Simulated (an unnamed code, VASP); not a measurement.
**Te: VASP beside the unnamed code**

```
CELL_PARAMETERS angstrom
-5.74487 5.35276 1.59016
5.35276 -5.74487 1.59016
4.15108 4.15108 -2.30832
ATOMIC_POSITIONS crystal
Te 0.08711 0.91289 0.00000
Te 0.66289 0.33711 0.50000
```

Alike in both runs: task single point; functional BLYP; k mesh 13 × 13 × 7; occupations fermi-dirac, width 0.1 eV; no spin polarisation.

```csv
,VASP,unnamed code
version,VASP 6.6.1,unnamed code
potentials or method,"VASP PAW PBE potentials, release 64 (Te)","plane waves (420 eV) with PAW, scalar-relativistic"
plane-wave cutoff (eV),520,420
valence electrons in the cell,12,32
```

|  | VASP | unnamed code | unnamed code less VASP |
| --- | --- | --- | --- |
| pressure (GPa) | 0.9 | 0.9 | -0.08 |
| traceless stress, the component that is largest in VASP (GPa) | 0.55 | 0.50 | -0.058 |

VASP's potentials were made for PBE, not for BLYP. VASP's potentials hold 12 valence electrons a cell and the unnamed code's 32, so a difference there can come from the potentials and not from the codes. The unnamed code's warnings: xc potential rough in thin density.

Neither program's run includes spin-orbit coupling.

Run times:

- unnamed code: 25 s of wall time on 2 threads of an Arm Neoverse V2.

Each run was timed once on a shared host, so it is rough. A time includes anything else that the run computed. The unnamed code was a development build. These times show the scale of the cost.
